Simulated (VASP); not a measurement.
Input of a VASP 6.6.1 run:

Contents of INCAR:

```
SYSTEM = Ca4WF8
PREC     = Accurate       ! precision mode
ENCUT    = 520            ! plane-wave cutoff, eV
EDIFF    = 1E-6           ! SCF threshold, eV
ISMEAR   = 0              ! smearing method
SIGMA    = 0.02           ! smearing width, eV
LREAL    = .FALSE.        ! projectors in reciprocal space
LASPH    = .TRUE.         ! aspherical terms in the spheres
NELM     = 120            ! most SCF steps
ALGO     = Normal         ! electronic algorithm
ISIF     = 2              ! what is computed and relaxed
LWAVE    = .FALSE.        ! write WAVECAR
LCHARG   = .FALSE.        ! write CHGCAR
GGA      = PE             ! functional
NBANDS   = 67             ! bands
GGA_COMPAT= .FALSE.      
NELMDL   = -8
```

KPOINTS

```
regular mesh
0
G
  2 2 1
  0 0 0
```

Contents of POSCAR:

```
Ca4WF8
1.0
    5.4066000000      0.0000000000      0.0000000000
    0.0000000000      5.4066000000      0.0000000000
    0.0000000000      0.0000000000     16.0549500000
Ca F W
4 8 1
Direct
    0.0000000000      0.0000000000      0.0622860862
   -0.0019559427      0.4982634188      0.2118252003
    0.3734274775      0.0467360263      0.3685579214
    0.5000000000      0.5000000000      0.0622860862
    0.1030396182      0.7188787778      0.3347989249
    0.1018564347      0.2441521474      0.4477075917
    0.2470415788      0.2548353864      0.1306905970
    0.2448679392      0.7443946288      0.1302671139
    0.7556142493      0.7462092628      0.1292266871
    0.7617511930      0.2614145674      0.1222622929
    0.6160157955      0.2498159657      0.4564972174
    0.6285691562      0.7175250620      0.3662569488
   -0.1402487700      0.4528825879      0.3926769626
```

Potentials or basis: VASP PAW PBE potentials, release 64 (Ca_sv, F, W_sv).

Launch:

```console
$ cat potpaw_PBE.64/Ca_sv/POTCAR potpaw_PBE.64/F/POTCAR potpaw_PBE.64/W_sv/POTCAR > POTCAR
$ mpirun -np 1 vasp_std > vasp.out
```

**Question.** What does it give for the largest force?

**Answer.** 0.572 eV/Å.

**Question.** Estimate the band gap on the k mesh.

**Answer.** Zero (bands 55 and 56 overlap by 0.03 eV).

Forces in eV/Å, atoms in the order of the input:
```
Ca   0.447 -0.339 -0.111
Ca   0.008  0.006  0.049
Ca  -0.005 -0.034 -0.050
Ca  -0.409  0.351 -0.104
F    0.034  0.038 -0.013
F    0.123 -0.123  0.122
F   -0.009 -0.029  0.051
F    0.010  0.016  0.040
F   -0.037  0.000  0.015
F   -0.013 -0.011  0.026
F   -0.087 -0.067  0.117
F   -0.133  0.153 -0.048
W    0.071  0.039 -0.092
```

Caveat: the k points lie up to 0.58 Å⁻¹ apart; there is no dipole correction, which matters where the two faces differ; spin-orbit coupling is left out, which moves the levels of the heavy elements.

Time and hardware: the PBE single point behind this (13 atoms in its input) took 8.6 min of wall time on one MPI rank of AMD EPYC 7R13. The host was shared with other jobs.
